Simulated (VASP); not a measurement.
# SnO (Cmc2_1) in VASP: relaxation of the atoms with PBE

Aim: the relaxation of the atoms of SnO with PBE.

Everything below comes from runs of VASP 6.6.1. Logs are shortened: lines on timing, memory, paths and dates and some standing lists are left out, and cuts for length are marked.

## (1) The cell of the first run

The structure is orthorhombic, space group Cmc2_1 (No. 36). Conventional cell: a = 5.000 Å, b = 5.720 Å, c = 11.120 Å, α = 90.00°, β = 90.00°, γ = 90.00°. Sn (site symmetry m) has 4 O at 2.15 to 2.53 Å within 2.8 Å. Sn (site symmetry m) has 2 O at 1.99 Å within 2.6 Å. Within 2.4 Å of O (site symmetry 1) lie 1 O at 1.80 Å and 2 Sn at 1.99 to 2.15 Å.

## (2) Relaxation of the atoms, PBE

Contents of INCAR:

```
ALGO = Normal ; EDIFF = 1E-6
EDIFFG = -0.02 ; ENCUT = 520
GGA = PE ; IBRION = 2
ISIF = 2 ; ISMEAR = -1
KPAR = 4 ; LASPH = T
LCHARG = F ; LREAL = F
LWAVE = F ; NELM = 60
NSW = 80 ; PREC = Accurate
SIGMA = 0.02
```

Contents of KPOINTS:

```
k-points
0
Gamma
  5 5 2
```

Contents of POSCAR:

```
SnO
1.0
    2.5000000000     -2.8600000000      0.0000000000
    2.5000000000      2.8600000000      0.0000000000
    0.0000000000      0.0000000000     11.1200000000
Sn O
4 4
Direct
    0.0000000000      0.0000000000      0.0000000000
    0.0000000000      0.0000000000      0.5000000000
    0.5590000000      0.4410000000      0.2540000000
    0.4410000000      0.5590000000      0.7540000000
    0.9300000000      0.4300000000      0.3800000000
    0.0700000000      0.5700000000      0.8800000000
    0.5700000000      0.0700000000      0.3800000000
    0.4300000000      0.9300000000      0.8800000000
```

Potentials or basis: VASP PAW PBE potentials, release 64 (Sn_d, O).

The run is started by

```
cat potpaw_PBE.64/Sn_d/POTCAR potpaw_PBE.64/O/POTCAR > POTCAR
mpirun -np 4 vasp_std > vasp.out
```

OUTCAR:

```text
EDIFF = 1E-6
   EDIFFG = -0.02
   ENCUT = 520
   GGA = PE
   IBRION = 2
   ISIF = 2
   ISMEAR = -1
   LASPH = T
   LREAL = F
   NELM = 60
   NSW = 80
   PREC = Accurate

 ion  position               nearest neighbor table
   1  0.000  0.000  0.000-   6 2.15   8 2.15   6 2.53   8 2.53   4 3.72   4 3.72   4 3.72
   2  0.000  0.000  0.500-   5 2.15   7 2.15   7 2.53   5 2.53   3 3.72   3 3.72   3 3.72
   3  0.559  0.441  0.254-   5 1.99   7 1.99   7 2.77   5 2.77   2 3.72   2 3.72   2 3.72
   4  0.441  0.559  0.754-   6 1.99   8 1.99   6 2.77   8 2.77   1 3.72   1 3.72   1 3.72
   5  0.930  0.430  0.380-   7 1.80   3 1.99   2 2.15   2 2.53   3 2.77
   6  0.070  0.570  0.880-   8 1.80   4 1.99   1 2.15   1 2.53   4 2.77
   7  0.570  0.070  0.380-   5 1.80   3 1.99   2 2.15   2 2.53   3 2.77
   8  0.430  0.930  0.880-   6 1.80   4 1.99   1 2.15   1 2.53   4 2.77

  LATTYP: Found a base centered orthorhombic cell.
 ALAT       =     5.0000000000
 B/A-ratio  =     1.1440000000
 C/A-ratio  =     2.2240000000

  Lattice vectors:

 A1 = (   2.5000000000,  -2.8600000000,   0.0000000000)
 A2 = (   2.5000000000,   2.8600000000,   0.0000000000)
 A3 = (   0.0000000000,   0.0000000000,  11.1200000000)

Analysis of symmetry for initial positions (statically):
=====================================================================
 Subroutine PRICEL returns:
 Original cell was already a primitive cell.

 Routine SETGRP: Setting up the symmetry group for a
 base centered orthorhombic supercell.

 Subroutine GETGRP returns: Found  4 space group operations
 (whereof  2 operations were pure point group operations)
 out of a pool of  8 trial point group operations.

The static configuration has the point symmetry C_1h.
 The point group associated with its full space group is C_2v.

Analysis of symmetry for dynamics (positions and initial velocities):
=====================================================================
 Subroutine PRICEL returns:
 Original cell was already a primitive cell.

 Routine SETGRP: Setting up the symmetry group for a
 base centered orthorhombic supercell.

 Subroutine GETGRP returns: Found  4 space group operations
 (whereof  2 operations were pure point group operations)
 out of a pool of  8 trial point group operations.

The dynamic configuration has the point symmetry C_1h.
 The point group associated with its full space group is C_2v.

 Subroutine INISYM returns: Found  4 space group operations
 (whereof  2 operations are pure point group operations),
 and found     1 'primitive' translations

----------------------------------------------------------------------------------------

                                     Primitive cell

  volume of cell :     159.0160

[... 101 lines left out ...]
   POTIM  = 0.5000    time-step for ionic-motion
   TEBEG  =    0.0;   TEEND  =   0.0 temperature during run
   PSTRESS=    0.0 pullay stress
   NELECT =      80.0000    total number of electrons
   NUPDOWN=      -1.0000    fix difference up-down
   EMIN   =  10.00;   EMAX   =-10.00  energy-range for DOS
   EFERMI =   0.00;   METHOD = LEGACY
   ISMEAR =    -1;   SIGMA  =   0.02  broadening in eV -4-tet -1-fermi 0-gaus
   EFERMI_NEDOS =   21; number of points for ismear=-14 and -15
   IALGO  =     38    algorithm
   IMIX   =      4    mixing-type and parameters
     AMIX     =   0.40;   BMIX     =  1.00
     AMIX_MAG =   1.60;   BMIX_MAG =  1.00
  volume/ion in A,a.u.               =      19.88       134.14
  Fermi-wavevector in a.u.,A,eV,Ry     =   1.302041  2.460500 23.066092  1.695310
  Thomas-Fermi vector in A             =   2.433135
   LORBIT       =      0    0 simple, 1 ext, 2 COOP (PROOUT), +10 PAW based schemes
   GGA     = PE    functional components
   LHFCALC =     F    Hartree Fock is set to
   AEXX    =    0.0000 exact exchange contribution
   IVDW    =     0    specifies the selected vdW correction
   LEPSILON=     F    determine dielectric tensor
   LRPA    =     F    only Hartree local field effects (RPA)
 conjugate gradient relaxation of ions
 non-spin polarized calculation
  energy-cutoff  :      520.00
  volume of cell :      159.02
 maximum number of plane-waves:      4312
   NGX = 15   NGY = 15   NGZ = 41

--------------------------------------- Ionic step        1  -------------------------------------------

 number of electron      80.0000004 magnetization

 Free energy of the ion-electron system (eV)
  ---------------------------------------------------
  ext. energy  EPLUGINS =         0.00000000
  ---------------------------------------------------
  free energy    TOTEN  =       -37.81897605 eV

  energy without entropy =      -37.81077721  energy(sigma->0) =      -37.81487663

------------------------ aborting loop because EDIFF is reached ----------------------------------------

  FORCE on cell =-STRESS in cart. coord.  units (eV):
  Direction    XX          YY          ZZ          XY          YZ          ZX
  --------------------------------------------------------------------------------------
  -------------------------------------------------------------------------------------
  Total       29.8025807      0.6952541     -0.0386459      0.0000000      0.0000000      0.0000000
  in kB      300.2780802      7.0050840     -0.3893796      0.0000000      0.0000000      0.0000000
  external PRESSURE =     102.2979282 kB  Pullay stress =       0.0000000 kB
[... 107 lines left out ...]
  FREE ENERGIE OF THE ION-ELECTRON SYSTEM (eV)
  ---------------------------------------------------
  free  energy   TOTEN  =       -43.4638561570 eV

  energy  without entropy=      -43.4638198550  energy(sigma->0) =      -43.46383801

[... ionic steps 4 to 13 ...]

--------------------------------------- Ionic step       14  -------------------------------------------

 number of electron      79.9999991 magnetization

------------------------ aborting loop because EDIFF is reached ----------------------------------------
[... 79 lines left out ...]
--------------------------------------- Ionic step       16  -------------------------------------------

 number of electron      79.9999998 magnetization

 Free energy of the ion-electron system (eV)
  ---------------------------------------------------
  ext. energy  EPLUGINS =         0.00000000
  ---------------------------------------------------
  free energy    TOTEN  =       -44.69877193 eV

  energy without entropy =      -44.69877193  energy(sigma->0) =      -44.69877193

 E-fermi :   6.1345     XC(G=0):  -9.5171

 val. band max:        5.6645856932   @ k =   0.0000   0.0000   0.0000
 cond. band min:       6.7496325776   @ k =   0.4000   0.4000   0.0000
 fundamental gap:      1.0850468844
 Fermi energy:         6.1345155654

 k-point     1 :       0.0000    0.0000    0.0000
  band No.  band energies     occupation
      1     -16.0343      2.00000
      2     -16.0311      2.00000
      3     -15.7093      2.00000
      4     -15.7031      2.00000
      5     -15.6998      2.00000
      6     -15.6962      2.00000
[... 942 lines left out ...]
  FREE ENERGIE OF THE ION-ELECTRON SYSTEM (eV)
  ---------------------------------------------------
  free  energy   TOTEN  =       -44.6987719294 eV

  energy  without entropy=      -44.6987719294  energy(sigma->0) =      -44.69877193

 reached required accuracy - stopping structural energy minimisation
```

CONTCAR:

```text
SnO
   1.00000000000000
     2.5000000000000000   -2.8599999999999999    0.0000000000000000
     2.5000000000000000    2.8599999999999999    0.0000000000000000
     0.0000000000000000    0.0000000000000000   11.1199999999999992
  Sn              O
     4     4
Direct
     0.9862954403701362    0.0137045596298640    0.9862699995563978
     0.0137045596298640    0.9862954403701362    0.4862699995563978
     0.5135122689438902    0.4864877310561098    0.2707391317260644
     0.4864877310561098    0.5135122689438902    0.7707391317260645
     0.0135585899507385    0.4865526519345669    0.3784954343587702
     0.9864414100492611    0.5134473480654331    0.8784954343587704
     0.5134473480654331    0.9864414100492611    0.3784954343587702
     0.4865526519345669    0.0135585899507385    0.8784954343587704

  0.00000000E+00  0.00000000E+00  0.00000000E+00
  0.00000000E+00  0.00000000E+00  0.00000000E+00
  0.00000000E+00  0.00000000E+00  0.00000000E+00
  0.00000000E+00  0.00000000E+00  0.00000000E+00
  0.00000000E+00  0.00000000E+00  0.00000000E+00
  0.00000000E+00  0.00000000E+00  0.00000000E+00
  0.00000000E+00  0.00000000E+00  0.00000000E+00
  0.00000000E+00  0.00000000E+00  0.00000000E+00
```

It took 8.2 min on 4 MPI ranks of Oxide Virtual Turin-like, shared host; peak memory 0.29 GiB.

What came out:

```
Free energy                  : -44.6988 eV
Energy gained by relaxing    : 860.0 meV/atom
Ionic steps                  : 16
Pressure after relaxing      : 2.0 GPa
Largest force after relaxing : 0.014 eV/Å
Band gap on the k mesh       : 1.08 eV (least direct gap 1.64 eV)
```

Forces on the atoms (eV/Å):
```
Sn   0.000 -0.008 -0.005
Sn   0.000  0.008 -0.005
Sn   0.000  0.003  0.004
Sn   0.000 -0.003  0.004
O   -0.007  0.013  0.001
O    0.007 -0.013  0.001
O    0.007  0.013  0.001
O   -0.007 -0.013  0.001
```

Stress tensor (GPa, compression positive):
```
12.96  0.00  0.00
 0.00 -6.19  0.00
 0.00  0.00 -0.76
```

The path:
| step | energy change (eV) | largest force (eV/Å) | pressure (GPa) |
| --- | --- | --- | --- |
| 1 | 0.0000 | 8.7710 | 10.23 |
| 2 | -5.4040 | 3.2586 | -5.47 |
| 3 | -5.6449 | 3.0952 | -5.36 |
| 4 | -6.5621 | 1.3929 | -0.18 |
| 5 | -6.6260 | 0.9623 | 1.92 |
| 6 | -6.7793 | 0.5781 | 2.76 |
| 7 | -6.7828 | 0.6509 | 2.95 |
| 8 | -6.8328 | 0.4211 | 2.20 |
| 9 | -6.8591 | 0.3582 | 1.36 |
| 10 | -6.8749 | 0.1059 | 1.98 |
| 11 | -6.8756 | 0.1061 | 2.16 |
| 12 | -6.8780 | 0.0683 | 2.08 |
| 13 | -6.8791 | 0.0489 | 2.01 |
| 14 | -6.8792 | 0.0578 | 2.00 |
| 15 | -6.8798 | 0.0223 | 2.00 |
| 16 | -6.8798 | 0.0144 | 2.00 |

Final structure:
```xyz
8
Lattice="2.5000 -2.8600 0.0000 2.5000 2.8600 0.0000 0.0000 0.0000 11.1200" Properties=species:S:1:pos:R:3 pbc="T T T"
Sn    2.5000   -2.7816   10.9673
Sn    2.5000    2.7816    5.4073
Sn    2.5000   -0.0773    3.0106
Sn    2.5000    0.0773    8.5706
O     1.2503    1.3528    4.2089
O     3.7497   -1.3528    9.7689
O     3.7497    1.3528    4.2089
O     1.2503   -1.3528    9.7689
```

Levels at points of the mesh, in eV from the valence-band top:
```tsv
k point	band 37	band 38	band 39	band 40	band 41	band 42	band 43	band 44
(0.00, 0.00, 0.00)	-2.16	-1.67	-1.66	0.00	1.64	2.20	3.53	3.62
(0.00, 0.00, 0.50)	-1.67	-1.67	-0.98	-0.98	1.97	1.97	3.81	3.81
```

Caveat: spin-orbit coupling is left out, which moves the levels of the heavy elements.
